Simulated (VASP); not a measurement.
# Si (Cmcm) in VASP: single point with r2SCAN

Aim: the single point of Si with r2SCAN.

Everything below comes from runs of VASP 6.6.1. Logs are shortened: lines on timing, memory, paths and dates and some standing lists are left out, and cuts for length are marked.

## Step 1: The cell of the first run

Symmetry: Cmcm, No. 63, orthorhombic system. The conventional cell has a = 3.829 Å, b = 10.705 Å, c = 12.673 Å, α = 90.00°, β = 90.00°, γ = 90.00°. Si (site symmetry m) has 4 Si at 2.34 to 2.38 Å within 3.1 Å. Si (site symmetry m) has 4 Si at 2.35 to 2.38 Å within 3.1 Å. Within 3.1 Å of Si (site symmetry m) lie 4 Si at 2.34 to 2.38 Å.

## Step 2: Single point, r2SCAN

POSCAR reads:

```
Si
1.0
    1.9144324750     -5.3526803600      0.0000000000
    1.9144324750      5.3526803600      0.0000000000
    0.0000000000      0.0000000000     12.6727301900
Si
12
Direct
    0.7572661800      0.2427338200      0.9451065600
    0.2427338200      0.7572661800      0.0548934400
    0.7572661800      0.2427338200      0.5548934400
    0.2427338200      0.7572661800      0.4451065600
    0.4286850600      0.5713149400      0.1572709100
    0.5713149400      0.4286850600      0.8427290900
    0.4286850600      0.5713149400      0.3427290900
    0.5713149400      0.4286850600      0.6572709100
    0.9712705900      0.0287294100      0.9093701000
    0.0287294100      0.9712705900      0.0906299000
    0.9712705900      0.0287294100      0.5906299000
    0.0287294100      0.9712705900      0.4093701000
```

INCAR.step1 reads:

```
PREC = Accurate ; ENCUT = 520
ISMEAR = 0 ; SIGMA = 0.1
LREAL = F ; LASPH = T
NELM = 100 ; NBANDS = 36
GGA = PE ; ALGO = Normal
EDIFF = 1E-4 ; LWAVE = T
LCHARG = F
```

INCAR.step2 reads:

```
PREC = Accurate ; ENCUT = 520
EDIFF = 1E-6 ; ISMEAR = 0
SIGMA = 0.1 ; LREAL = F
LASPH = T ; NELM = 100
ALGO = Normal ; ISIF = 2
LWAVE = F ; LCHARG = F
METAGGA = R2SCAN ; LMIXTAU = T
NBANDS = 36 ; ISTART = 1
```

KPOINTS reads:

```
Automatic mesh
0
Gamma
  6 6 2
```

Potentials or basis: VASP PAW PBE potentials, release 64 (Si).

Started as:

```bash
> cat potpaw_PBE.64/Si/POTCAR > POTCAR
> cp INCAR.step1 INCAR
> mpirun -np 1 vasp_std > vasp.out
> cp INCAR.step2 INCAR
> mpirun -np 1 vasp_std > vasp.out
```

OUTCAR:

```text
PREC = Accurate
   ENCUT = 520
   EDIFF = 1E-6
   ISMEAR = 0
   LREAL = F
   LASPH = T
   NELM = 100
   ISIF = 2
   METAGGA = R2SCAN
   ISTART = 1

 ion  position               nearest neighbor table
   1  0.757  0.243  0.945-   9 2.34   2 2.37   2 2.37   6 2.38
   2  0.243  0.757  0.055-  10 2.34   1 2.37   1 2.37   5 2.38
   3  0.757  0.243  0.555-  11 2.34   4 2.37   4 2.37   8 2.38
   4  0.243  0.757  0.445-  12 2.34   3 2.37   3 2.37   7 2.38
   5  0.429  0.571  0.157-   7 2.35  10 2.35  10 2.35   2 2.38
   6  0.571  0.429  0.843-   8 2.35   9 2.35   9 2.35   1 2.38
   7  0.429  0.571  0.343-   5 2.35  12 2.35  12 2.35   4 2.38
   8  0.571  0.429  0.657-   6 2.35  11 2.35  11 2.35   3 2.38
   9  0.971  0.029  0.909-   1 2.34   6 2.35   6 2.35  10 2.38
  10  0.029  0.971  0.091-   2 2.34   5 2.35   5 2.35   9 2.38
  11  0.971  0.029  0.591-   3 2.34   8 2.35   8 2.35  12 2.38
  12  0.029  0.971  0.409-   4 2.34   7 2.35   7 2.35  11 2.38

  LATTYP: Found a base centered orthorhombic cell.
 ALAT       =     3.8288649500
 B/A-ratio  =     2.7959619521
 C/A-ratio  =     3.3097877192

  Lattice vectors:

 A1 = (   1.9144324750,  -5.3526803600,   0.0000000000)
 A2 = (   1.9144324750,   5.3526803600,   0.0000000000)
 A3 = (   0.0000000000,   0.0000000000,  12.6727301900)

Analysis of symmetry for initial positions (statically):
=====================================================================
 Subroutine PRICEL returns:
 Original cell was already a primitive cell.

 Routine SETGRP: Setting up the symmetry group for a
 base centered orthorhombic supercell.

 Subroutine GETGRP returns: Found  8 space group operations
 (whereof  4 operations were pure point group operations)
 out of a pool of  8 trial point group operations.

The static configuration has the point symmetry C_2h.
 The point group associated with its full space group is D_2h.

Analysis of symmetry for dynamics (positions and initial velocities):
=====================================================================
 Subroutine PRICEL returns:
 Original cell was already a primitive cell.

 Routine SETGRP: Setting up the symmetry group for a
 base centered orthorhombic supercell.

 Subroutine GETGRP returns: Found  8 space group operations
 (whereof  4 operations were pure point group operations)
 out of a pool of  8 trial point group operations.

The dynamic configuration has the point symmetry C_2h.
 The point group associated with its full space group is D_2h.

 Subroutine INISYM returns: Found  8 space group operations
 (whereof  4 operations are pure point group operations),
 and found     1 'primitive' translations

----------------------------------------------------------------------------------------

                                     Primitive cell

  volume of cell :     259.7237

  direct lattice vectors                    reciprocal lattice vectors
     1.914432475 -5.352680360  0.000000000     0.261174007 -0.093411145  0.000000000
     1.914432475  5.352680360  0.000000000     0.261174007  0.093411145  0.000000000
     0.000000000  0.000000000 12.672730190     0.000000000  0.000000000  0.078909594

  length of vectors
     5.684737350  5.684737350 12.672730190     0.277376105  0.277376105  0.078909594

  position of ions in fractional coordinates (direct lattice)
     0.757266180  0.242733820  0.945106560
     0.242733820  0.757266180  0.054893440
     0.757266180  0.242733820  0.554893440
     0.242733820  0.757266180  0.445106560
     0.428685060  0.571314940  0.157270910
     0.571314940  0.428685060  0.842729090
     0.428685060  0.571314940  0.342729090
     0.571314940  0.428685060  0.657270910
     0.971270590  0.028729410  0.909370100
     0.028729410  0.971270590  0.090629900
     0.971270590  0.028729410  0.590629900
     0.028729410  0.971270590  0.409370100

  ion indices of the primitive-cell ions
   primitive index   ion index
                 1           1
                 2           2
                 3           3
                 4           4
                 5           5
                 6           6
                 7           7
                 8           8
                 9           9
                10          10
                11          11
                12          12

----------------------------------------------------------------------------------------

 KPOINTS: Automatic mesh

Automatic generation of k-mesh.
 Grid dimensions read from file:
 generate k-points for:    6    6    2

 Generating k-lattice:

  Cartesian coordinates                     Fractional coordinates (reciprocal lattice)
     0.043529001 -0.015568524  0.000000000     0.166666667  0.000000000  0.000000000
     0.043529001  0.015568524  0.000000000     0.000000000  0.166666667  0.000000000
     0.000000000  0.000000000  0.039454797     0.000000000  0.000000000  0.500000000

  Length of vectors
     0.046229351  0.046229351  0.039454797

  Shift w.r.t. Gamma in fractional coordinates (k-lattice)
     0.000000000  0.000000000  0.000000000

 Subroutine IBZKPT returns following result:
 ===========================================

 Found     26 irreducible k-points:

 Following reciprocal coordinates:
            Coordinates               Weight
  0.000000  0.000000  0.000000      1.000000
  0.166667  0.000000  0.000000      4.000000
  0.333333  0.000000  0.000000      4.000000
  0.500000  0.000000  0.000000      2.000000
  0.166667  0.166667  0.000000      2.000000
  0.333333  0.166667  0.000000      4.000000
[... 16 lines left out ...]
  0.333333  0.333333  0.500000      2.000000
  0.500000  0.333333  0.500000      4.000000
 [... further k-points ...]
   k-points           NKPTS =     26   k-points in BZ     NKDIM =     26   number of bands    NBANDS=     36
   number of dos      NEDOS =    301   number of ions     NIONS =     12
   total plane-waves  NPLWV = 169344
   dimension x,y,z NGX =    42 NGY =   42 NGZ =   96
   dimension x,y,z NGXF=    84 NGYF=   84 NGZF=  192
   ions per type =              12
   NGX,Y,Z   is equivalent  to a cutoff of  12.28, 12.28, 12.59 a.u.
   NGXF,Y,Z  is equivalent  to a cutoff of  24.57, 24.57, 25.19 a.u.
 SYSTEM =  unknown system
   PREC   = accura    normal or accurate (medium, high low for compatibility)
   ISTART =      1    job   : 0-new  1-cont  2-samecut
   ICHARG =      0    charge: 1-file 2-atom 10-const
   ISPIN  =      1    spin polarized calculation?
   LNONCOLLINEAR =      F non collinear calculations
   LSORBIT =      F    spin-orbit coupling
   LASPH  =      T    aspherical Exc in radial PAW
   ENCUT  =  520.0 eV  38.22 Ry    6.18 a.u.  10.57 10.57 23.56*2*pi/ulx,y,z
   NELM   =    100;   NELMIN=  2; NELMDL=  0     # of ELM steps
   EDIFF  = 0.1E-05   stopping-criterion for ELM
   LREAL  =      F    real-space projection
   EDIFFG = 0.1E-04   stopping-criterion for IOM
   NSW    =      0    number of steps for IOM
   IBRION =     -1    ionic relax: 0-MD 1-quasi-New 2-CG
   NFREE  =      0    steps in history (QN), initial steepest desc. (CG)
   ISIF   =      2    stress and relaxation
   ISYM   =      2    0-nonsym 1-usesym 2-fastsym
   POTIM  = 0.5000    time-step for ionic-motion
   TEBEG  =    0.0;   TEEND  =   0.0 temperature during run
   PSTRESS=    0.0 pullay stress
   NELECT =      48.0000    total number of electrons
   NUPDOWN=      -1.0000    fix difference up-down
   EMIN   =  10.00;   EMAX   =-10.00  energy-range for DOS
   EFERMI =   0.00;   METHOD = LEGACY
   ISMEAR =     0;   SIGMA  =   0.10  broadening in eV -4-tet -1-fermi 0-gaus
   EFERMI_NEDOS =   21; number of points for ismear=-14 and -15
   IALGO  =     38    algorithm
   IMIX   =      4    mixing-type and parameters
     AMIX     =   0.40;   BMIX     =  1.00
     AMIX_MAG =   1.60;   BMIX_MAG =  1.00
  volume/ion in A,a.u.               =      21.64       146.06
  Fermi-wavevector in a.u.,A,eV,Ry     =   0.932505  1.762180 11.831170  0.869566
  Thomas-Fermi vector in A             =   2.059110
   LORBIT       =      0    0 simple, 1 ext, 2 COOP (PROOUT), +10 PAW based schemes
   METAGGA = R2SCAN    functional components
   LHFCALC =     F    Hartree Fock is set to
   AEXX    =    0.0000 exact exchange contribution
   IVDW    =     0    specifies the selected vdW correction
   LEPSILON=     F    determine dielectric tensor
   LRPA    =     F    only Hartree local field effects (RPA)
 non-spin polarized calculation
 Gauss-broadening in eV      SIGMA  =   0.10
  energy-cutoff  :      520.00
  volume of cell :      259.72
 maximum number of plane-waves:      7022
   NGX = 21   NGY = 21   NGZ = 47

 number of electron      48.0000000 magnetization

 Free energy of the ion-electron system (eV)
  ---------------------------------------------------
  ext. energy  EPLUGINS =         0.00000000
  ---------------------------------------------------
  free energy    TOTEN  =      -103.94428469 eV

  energy without entropy =     -103.94428469  energy(sigma->0) =     -103.94428469

 E-fermi :   5.4051     XC(G=0):  -9.3705

 val. band max:        5.0495525678   @ k =   0.5000   0.5000   0.0000
 cond. band min:       5.7807804483   @ k =   0.5000   0.5000   0.5000
 fundamental gap:      0.7312278805
 Fermi energy:         5.4051414742

 k-point     1 :       0.0000    0.0000    0.0000
  band No.  band energies     occupation
      1      -7.6172      2.00000
      2      -7.2635      2.00000
      3      -5.9821      2.00000
      4      -4.5887      2.00000
      5      -4.0247      2.00000
      6      -3.1912      2.00000
[... 28 lines left out ...]
     35       8.9795      0.00000
     36       9.6734      0.00000
[... 866 lines left out ...]
      6      -4.5439      2.00000
[... 28 lines left out ...]
     35       9.0012      0.00000
     36       9.0012      0.00000

 [... further k-points ...]

------------------------ aborting loop because EDIFF is reached ----------------------------------------

  FORCE on cell =-STRESS in cart. coord.  units (eV):
  Direction    XX          YY          ZZ          XY          YZ          ZX
  --------------------------------------------------------------------------------------
  -------------------------------------------------------------------------------------
  Total        0.1570118      0.0446817      0.0076718      0.0000000      0.0000000      0.0000000
  in kB        0.9685705      0.2756316      0.0473254      0.0000000      0.0000000      0.0000000
  external PRESSURE =       0.4305092 kB  Pullay stress =       0.0000000 kB

 VOLUME and BASIS-vectors are now :
 -----------------------------------------------------------------------------
  energy-cutoff  :      520.00
  volume of cell :      259.72
      direct lattice vectors                 reciprocal lattice vectors
     1.914432475 -5.352680360  0.000000000     0.261174007 -0.093411145  0.000000000
     1.914432475  5.352680360  0.000000000     0.261174007  0.093411145  0.000000000
     0.000000000  0.000000000 12.672730190     0.000000000  0.000000000  0.078909594

 POSITION                                       TOTAL-FORCE (eV/Angst)
 -----------------------------------------------------------------------------------
      1.91443     -2.75413     11.97708         0.000000     -0.005222     -0.001166
      1.91443      2.75413      0.69565         0.000000      0.005222      0.001166
      1.91443     -2.75413      7.03201         0.000000     -0.005222      0.001166
      1.91443      2.75413      5.64072         0.000000      0.005222     -0.001166
      1.91443      0.76345      1.99305         0.000000     -0.010374     -0.003943
      1.91443     -0.76345     10.67968         0.000000      0.010374      0.003943
      1.91443      0.76345      4.34331         0.000000     -0.010374      0.003943
      1.91443     -0.76345      8.32942         0.000000      0.010374     -0.003943
      1.91443     -5.04512     11.52420         0.000000     -0.008421      0.001869
      1.91443      5.04512      1.14853         0.000000      0.008421     -0.001869
      1.91443     -5.04512      7.48489         0.000000     -0.008421     -0.001869
      1.91443      5.04512      5.18784         0.000000      0.008421      0.001869
 -----------------------------------------------------------------------------------
    total drift:                               -0.000000      0.000000      0.000000

  FREE ENERGIE OF THE ION-ELECTRON SYSTEM (eV)
  ---------------------------------------------------
  free  energy   TOTEN  =      -103.9442846934 eV

  energy  without entropy=     -103.9442846882  energy(sigma->0) =     -103.94428469
```

It took 11 min on 1 thread of Intel Xeon Platinum 8488C (Sapphire Rapids), shared host; peak memory 0.5 GiB.

What came out:

```yaml
Free_energy: -103.9443 eV
Pressure: 0.0 GPa
Largest_force: 0.011 eV/Å
Band_gap_on_the_k_mesh: 0.73 eV (least direct gap 0.78 eV)
```

Forces on the atoms (eV/Å):
```
Si   0.000 -0.005 -0.001
Si   0.000  0.005  0.001
Si   0.000 -0.005  0.001
Si   0.000  0.005 -0.001
Si   0.000 -0.010 -0.004
Si   0.000  0.010  0.004
Si   0.000 -0.010  0.004
Si   0.000  0.010 -0.004
Si   0.000 -0.008  0.002
Si   0.000  0.008 -0.002
Si   0.000 -0.008 -0.002
Si   0.000  0.008  0.002
```

Stress tensor (GPa, compression positive):
```
0.10 0.00 0.00
0.00 0.03 0.00
0.00 0.00 0.00
```

Levels at points of the mesh, in eV from the valence-band top:
```tsv
k point	band 22	band 23	band 24	band 25	band 26	band 27
(0.00, 0.00, 0.00)	-1.03	-0.57	-0.48	0.83	1.51	1.55
(0.50, 0.00, 0.00)	-2.13	-2.09	-1.29	1.43	1.58	1.71
(0.50, 0.50, 0.00)	-0.81	-0.43	0.00	0.78	0.93	1.82
(0.00, 0.00, 0.50)	-1.11	-0.94	-0.94	1.28	1.28	1.71
(0.50, 0.00, 0.50)	-2.09	-1.71	-1.71	1.64	1.64	2.14
(0.50, 0.50, 0.50)	-1.14	-0.13	-0.13	0.73	0.73	1.98
```

Caveat: the PAW data sets were made with another functional, which shifts forces and pressure a little.
